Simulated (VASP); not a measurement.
# Si3S2 (Pm-3m) in VASP: further runs

The runs below take Si3S2 through single point, relaxation of cell and atoms, with PBE.

Program: VASP 6.6.1. These are calculated values, not measurements. Logs are shortened: lines on timing, memory, paths and dates and some standing lists are left out, and cuts for length are marked.

## 1. The cell of the first run

The structure is cubic, space group Pm-3m (No. 221). The conventional cell has a = 4.728 Å, b = 4.728 Å, c = 4.728 Å, α = 90.00°, β = 90.00°, γ = 90.00°. Si (site symmetry 4/mmm) has 2 S at 2.36 Å within 3.1 Å. S (site symmetry m-3m) has 12 Si at 3.34 Å and 8 S at 4.09 Å within 4.4 Å. Within 3.1 Å of S (site symmetry m-3m) lie 6 Si at 2.36 Å.

The cell was generated, and may not be a known phase.

## 2. Single point, PBE

The input, INCAR:

```
SYSTEM = Si3S2
  PREC = Accurate
  ENCUT = 520
  EDIFF = 1E-6
  ISMEAR = 0
  SIGMA = 0.1
  LREAL = .False.
  LASPH = .True.
  NELM = 100
  ALGO = Normal
  ISIF = 2
  LWAVE = .False.
  LCHARG = .True.
  GGA = PE
  LELF = .True.
  LVHAR = .True.
  NBANDS = 20
```

The input, KPOINTS:

```
Automatic mesh
0
Gamma
  8 8 8
  0 0 0
```

The input, POSCAR:

```
Si3S2
1.0
    4.7278837834      0.0000000000      0.0000000000
    0.0000000000      4.7278837834      0.0000000000
    0.0000000000      0.0000000000      4.7278837834
Si S
3 2
Direct
    0.5000000000      0.0000000000      0.0000000000
    0.0000000000      0.5000000000      0.0000000000
    0.0000000000      0.0000000000      0.5000000000
    0.5000000000      0.5000000000      0.5000000000
    0.0000000000      0.0000000000      0.0000000000
```

Potentials or basis: VASP PAW PBE potentials, release 64 (Si, S).

Launch:

```sh
cat potpaw_PBE.64/Si/POTCAR potpaw_PBE.64/S/POTCAR > POTCAR
mpirun -np 1 vasp_std > vasp.out
```

OUTCAR:

```text
SYSTEM = Si3S2
   PREC = Accurate
   ENCUT = 520
   EDIFF = 1E-6
   ISMEAR = 0
   LREAL = .False.
   LASPH = .True.
   NELM = 100
   ISIF = 2
   GGA = PE

 ion  position               nearest neighbor table
   1  0.500  0.000  0.000-   5 2.36   5 2.36
   2  0.000  0.500  0.000-   5 2.36   5 2.36
   3  0.000  0.000  0.500-   5 2.36   5 2.36
   4  0.500  0.500  0.500-
   5  0.000  0.000  0.000-   1 2.36   2 2.36   3 2.36   3 2.36   2 2.36   1 2.36

  LATTYP: Found a simple cubic cell.
 ALAT       =     4.7278837834

  Lattice vectors:

 A1 = (   4.7278837834,   0.0000000000,   0.0000000000)
 A2 = (   0.0000000000,   4.7278837834,   0.0000000000)
 A3 = (   0.0000000000,   0.0000000000,   4.7278837834)

Analysis of symmetry for initial positions (statically):
=====================================================================
 Subroutine PRICEL returns:
 Original cell was already a primitive cell.

 Routine SETGRP: Setting up the symmetry group for a
 simple cubic supercell.

 Subroutine GETGRP returns: Found 48 space group operations
 (whereof 48 operations were pure point group operations)
 out of a pool of 48 trial point group operations.

The static configuration has the point symmetry O_h .

Analysis of symmetry for dynamics (positions and initial velocities):
=====================================================================
 Subroutine PRICEL returns:
 Original cell was already a primitive cell.

 Routine SETGRP: Setting up the symmetry group for a
 simple cubic supercell.

 Subroutine GETGRP returns: Found 48 space group operations
 (whereof 48 operations were pure point group operations)
 out of a pool of 48 trial point group operations.

The dynamic configuration has the point symmetry O_h .

 Subroutine INISYM returns: Found 48 space group operations
 (whereof 48 operations are pure point group operations),
 and found     1 'primitive' translations

----------------------------------------------------------------------------------------

                                     Primitive cell

  volume of cell :     105.6818

  direct lattice vectors                    reciprocal lattice vectors
     4.727883783  0.000000000  0.000000000     0.211511121  0.000000000  0.000000000
     0.000000000  4.727883783  0.000000000     0.000000000  0.211511121  0.000000000
     0.000000000  0.000000000  4.727883783     0.000000000  0.000000000  0.211511121

  length of vectors
     4.727883783  4.727883783  4.727883783     0.211511121  0.211511121  0.211511121

  position of ions in fractional coordinates (direct lattice)
     0.500000000  0.000000000  0.000000000
     0.000000000  0.500000000  0.000000000
     0.000000000  0.000000000  0.500000000
     0.500000000  0.500000000  0.500000000
     0.000000000  0.000000000  0.000000000

  ion indices of the primitive-cell ions
   primitive index   ion index
                 1           1
                 2           2
                 3           3
                 4           4
                 5           5

----------------------------------------------------------------------------------------

 KPOINTS: Automatic mesh

Automatic generation of k-mesh.
 Grid dimensions read from file:
 generate k-points for:    8    8    8

 Generating k-lattice:

  Cartesian coordinates                     Fractional coordinates (reciprocal lattice)
     0.026438890  0.000000000  0.000000000     0.125000000  0.000000000  0.000000000
     0.000000000  0.026438890  0.000000000     0.000000000  0.125000000  0.000000000
     0.000000000  0.000000000  0.026438890     0.000000000  0.000000000  0.125000000

  Length of vectors
     0.026438890  0.026438890  0.026438890

  Shift w.r.t. Gamma in fractional coordinates (k-lattice)
     0.000000000  0.000000000  0.000000000

 Subroutine IBZKPT returns following result:
 ===========================================

 Found     35 irreducible k-points:

 Following reciprocal coordinates:
            Coordinates               Weight
  0.000000  0.000000  0.000000      1.000000
  0.125000  0.000000  0.000000      6.000000
  0.250000  0.000000  0.000000      6.000000
  0.375000  0.000000  0.000000      6.000000
  0.500000  0.000000  0.000000      3.000000
  0.125000  0.125000  0.000000     12.000000
[... 16 lines left out ...]
  0.375000  0.375000  0.125000     24.000000
  0.500000  0.375000  0.125000     24.000000
 [... further k-points ...]
   k-points           NKPTS =     35   k-points in BZ     NKDIM =     35   number of bands    NBANDS=     20
   number of dos      NEDOS =    301   number of ions     NIONS =      5
   total plane-waves  NPLWV =  46656
   dimension x,y,z NGX =    36 NGY =   36 NGZ =   36
   dimension x,y,z NGXF=    72 NGYF=   72 NGZF=   72
   ions per type =               3   2
   NGX,Y,Z   is equivalent  to a cutoff of  12.66, 12.66, 12.66 a.u.
   NGXF,Y,Z  is equivalent  to a cutoff of  25.32, 25.32, 25.32 a.u.
 SYSTEM =  Si3S2
   PREC   = accura    normal or accurate (medium, high low for compatibility)
   ISTART =      0    job   : 0-new  1-cont  2-samecut
   ICHARG =      2    charge: 1-file 2-atom 10-const
   ISPIN  =      1    spin polarized calculation?
   LNONCOLLINEAR =      F non collinear calculations
   LSORBIT =      F    spin-orbit coupling
   LASPH  =      T    aspherical Exc in radial PAW
   ENCUT  =  520.0 eV  38.22 Ry    6.18 a.u.   8.79  8.79  8.79*2*pi/ulx,y,z
   NELM   =    100;   NELMIN=  2; NELMDL= -5     # of ELM steps
   EDIFF  = 0.1E-05   stopping-criterion for ELM
   LREAL  =      F    real-space projection
   EDIFFG = 0.1E-04   stopping-criterion for IOM
   NSW    =      0    number of steps for IOM
   IBRION =     -1    ionic relax: 0-MD 1-quasi-New 2-CG
   NFREE  =      0    steps in history (QN), initial steepest desc. (CG)
   ISIF   =      2    stress and relaxation
   ISYM   =      2    0-nonsym 1-usesym 2-fastsym
   POTIM  = 0.5000    time-step for ionic-motion
   TEBEG  =    0.0;   TEEND  =   0.0 temperature during run
   PSTRESS=    0.0 pullay stress
   NELECT =      24.0000    total number of electrons
   NUPDOWN=      -1.0000    fix difference up-down
   EMIN   =  10.00;   EMAX   =-10.00  energy-range for DOS
   EFERMI =   0.00;   METHOD = LEGACY
   ISMEAR =     0;   SIGMA  =   0.10  broadening in eV -4-tet -1-fermi 0-gaus
   EFERMI_NEDOS =   21; number of points for ismear=-14 and -15
   IALGO  =     38    algorithm
   IMIX   =      4    mixing-type and parameters
     AMIX     =   0.40;   BMIX     =  1.00
     AMIX_MAG =   1.60;   BMIX_MAG =  1.00
  volume/ion in A,a.u.               =      21.14       142.64
  Fermi-wavevector in a.u.,A,eV,Ry     =   0.998800  1.887458 13.573187  0.997601
  Thomas-Fermi vector in A             =   2.131047
   LORBIT       =      0    0 simple, 1 ext, 2 COOP (PROOUT), +10 PAW based schemes
   GGA     = PE    functional components
   LHFCALC =     F    Hartree Fock is set to
   AEXX    =    0.0000 exact exchange contribution
   IVDW    =     0    specifies the selected vdW correction
   LEPSILON=     F    determine dielectric tensor
   LRPA    =     F    only Hartree local field effects (RPA)
 non-spin polarized calculation
 Gauss-broadening in eV      SIGMA  =   0.10
  energy-cutoff  :      520.00
  volume of cell :      105.68
 maximum number of plane-waves:      2897
 NGX is ok and might be reduce to    36

 number of electron      24.0000005 magnetization

 Free energy of the ion-electron system (eV)
  ---------------------------------------------------
  ext. energy  EPLUGINS =         0.00000000
  ---------------------------------------------------
  free energy    TOTEN  =       -19.21918525 eV

  energy without entropy =      -19.19613576  energy(sigma->0) =      -19.20766051

 E-fermi :   5.5306     XC(G=0):  -9.5543

 val. band max:        5.5277333128   @ k =   0.5000   0.2500   0.0000
 cond. band min:       5.5503148460   @ k =   0.5000   0.3750   0.1250
 fundamental gap:      0.0225815331
 Fermi energy:         5.5306257980

 k-point     1 :       0.0000    0.0000    0.0000
  band No.  band energies     occupation
      1     -10.4527      2.00000
      2      -6.7422      2.00000
      3      -1.6493      2.00000
      4      -1.6493      2.00000
      5      -1.6493      2.00000
      6      -0.5017      2.00000
[... 12 lines left out ...]
     19       8.8819      0.00000
     20       8.8819      0.00000

 k-point     2 :       0.1250    0.0000    0.0000
  band No.  band energies     occupation
      1     -10.4213      2.00000
      2      -6.7555      2.00000
      3      -2.2882      2.00000
      4      -1.6186      2.00000
      5      -1.6186      2.00000
      6      -0.4741      2.00000
[... 12 lines left out ...]
     19       9.6355      0.00000
     20       9.6355      0.00000

 k-point     3 :       0.2500    0.0000    0.0000
  band No.  band energies     occupation
      1     -10.3415      2.00000
      2      -6.7975      2.00000
      3      -3.0255      2.00000
      4      -1.5407      2.00000
      5      -1.5407      2.00000
      6      -0.5355      2.00000
[... 12 lines left out ...]
     19      10.3612      0.00000
     20      11.0857      0.00000

 k-point     4 :       0.3750    0.0000    0.0000
  band No.  band energies     occupation
      1     -10.2556      2.00000
      2      -6.8561      2.00000
      3      -3.4767      2.00000
      4      -1.4568      2.00000
      5      -1.4568      2.00000
      6      -0.8188      2.00000
[... 12 lines left out ...]
     19       9.3282      0.00000
     20      12.2788      0.00000

 k-point     5 :       0.5000    0.0000    0.0000
  band No.  band energies     occupation
      1     -10.2179      2.00000
      2      -6.8861      2.00000
      3      -3.6232      2.00000
      4      -1.4200      2.00000
      5      -1.4200      2.00000
      6      -0.9288      2.00000
[... 12 lines left out ...]
     19       9.4325      0.00000
     20      12.3554      0.00000

 k-point     6 :       0.1250    0.1250    0.0000
  band No.  band energies     occupation
      1     -10.3903      2.00000
      2      -6.7634      2.00000
      3      -2.4022      2.00000
      4      -2.1438      2.00000
      5      -1.5887      2.00000
      6      -0.3872      2.00000
[... 12 lines left out ...]
     19       9.7331      0.00000
     20       9.8370      0.00000

 k-point     7 :       0.2500    0.1250    0.0000
  band No.  band energies     occupation
      1     -10.3119      2.00000
      2      -6.7915      2.00000
      3      -3.0604      2.00000
      4      -2.2366      2.00000
      5      -1.5132      2.00000
      6      -0.4882      2.00000
[... 12 lines left out ...]
     19      10.2765      0.00000
     20      10.7352      0.00000
[... 277 lines left out ...]
 k-point    20 :       0.2500    0.2500    0.1250
  band No.  band energies     occupation
      1     -10.2088      2.00000
      2      -6.7698      2.00000
      3      -3.2039      2.00000
      4      -2.9471      2.00000
      5      -2.2076      2.00000
      6       0.4882      2.00000
[... 12 lines left out ...]
     19      10.3501      0.00000
     20      11.0101      0.00000

 k-point    21 :       0.3750    0.2500    0.1250
  band No.  band energies     occupation
      1     -10.1299      2.00000
      2      -6.7643      2.00000
      3      -3.6147      2.00000
      4      -3.0958      2.00000
      5      -2.1716      2.00000
      6       0.5332      2.00000
[... 12 lines left out ...]
     19      10.4449      0.00000
     20      11.3148      0.00000

 k-point    22 :       0.5000    0.2500    0.1250
  band No.  band energies     occupation
      1     -10.0955      2.00000
      2      -6.7654      2.00000
      3      -3.7779      2.00000
      4      -3.1305      2.00000
      5      -2.1504      2.00000
      6       0.5553      2.00000
[... 12 lines left out ...]
     19      10.4880      0.00000
     20      11.5461      0.00000

 k-point    23 :       0.3750    0.3750    0.1250
  band No.  band energies     occupation
      1     -10.0557      2.00000
      2      -6.7144      2.00000
      3      -3.7301      2.00000
      4      -3.6166      2.00000
      5      -2.0985      2.00000
      6       0.6481      2.00000
[... 12 lines left out ...]
     19       9.0105      0.00000
     20      12.0311      0.00000

 k-point    24 :       0.5000    0.3750    0.1250
  band No.  band energies     occupation
      1     -10.0235      2.00000
      2      -6.6941      2.00000
      3      -3.8681      2.00000
      4      -3.7067      2.00000
      5      -2.0650      2.00000
      6       0.7023      2.00000
[... 12 lines left out ...]
     19       9.1366      0.00000
     20      12.5635      0.00000

 [... further k-points ...]
[... 5 lines left out ...]
  --------------------------------------------------------------------------------------
  -------------------------------------------------------------------------------------
  Total        0.0472308      0.0472308      0.0472308      0.0000000      0.0000000      0.0000000
  in kB        0.7160370      0.7160370      0.7160370      0.0000000      0.0000000      0.0000000
  external PRESSURE =       0.7160370 kB  Pullay stress =       0.0000000 kB

 VOLUME and BASIS-vectors are now :
 -----------------------------------------------------------------------------
  energy-cutoff  :      520.00
  volume of cell :      105.68
      direct lattice vectors                 reciprocal lattice vectors
     4.727883783  0.000000000  0.000000000     0.211511121  0.000000000  0.000000000
     0.000000000  4.727883783  0.000000000     0.000000000  0.211511121  0.000000000
     0.000000000  0.000000000  4.727883783     0.000000000  0.000000000  0.211511121

 POSITION                                       TOTAL-FORCE (eV/Angst)
 -----------------------------------------------------------------------------------
      2.36394      0.00000      0.00000         0.000000      0.000000      0.000000
      0.00000      2.36394      0.00000         0.000000      0.000000      0.000000
      0.00000      0.00000      2.36394         0.000000      0.000000      0.000000
      2.36394      2.36394      2.36394         0.000000      0.000000      0.000000
      0.00000      0.00000      0.00000         0.000000      0.000000      0.000000
 -----------------------------------------------------------------------------------
    total drift:                               -0.000000      0.000000      0.000000

  FREE ENERGIE OF THE ION-ELECTRON SYSTEM (eV)
  ---------------------------------------------------
  free  energy   TOTEN  =       -19.2191852511 eV

  energy  without entropy=      -19.1961357625  energy(sigma->0) =      -19.20766051
```

It took 32 s on 1 thread of Intel Xeon Platinum 8488C (Sapphire Rapids), shared host; peak memory 0.23 GiB.

Results:

| Quantity | Value |
| --- | --- |
| Free energy | -19.2192 eV |
| Pressure | 0.1 GPa |
| Band gap on the k mesh | zero (bands 12 and 13 overlap by 1.96 eV) |

(Part 1 of 2 ends here.)

The gap in the log of VASP goes by the Fermi energy; the results here count the filled bands.